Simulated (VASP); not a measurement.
A run of VASP 6.6.1:

The input INCAR:

```
ALGO = Fast
EDIFF = 1E-6
ENCUT = 520
GGA = PE
ISIF = 2
ISMEAR = 0
LASPH = T
LCHARG = T
LELF = T
LREAL = F
LVHAR = T
LWAVE = F
NBANDS = 20
NELM = 80
PREC = Accurate
SIGMA = 0.1
```

KPOINTS

```
k-points
0
Gamma
  6 6 6
```

Contents of POSCAR:

```
CdGa
1.0
    3.4910012612      0.0000000000      0.0000000000
    0.0000000000      3.4910012612      0.0000000000
    0.0000000000      0.0000000000      3.4910012612
Cd Ga
1 1
Direct
    0.0000000000      0.0000000000      0.0000000000
    0.5000000000      0.5000000000      0.5000000000
```

Potentials or basis: VASP PAW PBE potentials, release 64 (Cd, Ga_d).

Launch:

```bash
$ cat potpaw_PBE.64/Cd/POTCAR potpaw_PBE.64/Ga_d/POTCAR > POTCAR
$ mpirun -np 1 vasp_std > vasp.out
```

Hardware: 1 thread of Intel(R) Xeon(R) Platinum 8559C (Emerald Rapids), with other jobs on the host.

Estimate the wall time of this run.

Wall time 11 s on 1 thread of Intel(R) Xeon(R) Platinum 8559C (Emerald Rapids), with other jobs on the host, peak memory 0.15 GiB. Counts: scf iterations 12, k points 20.
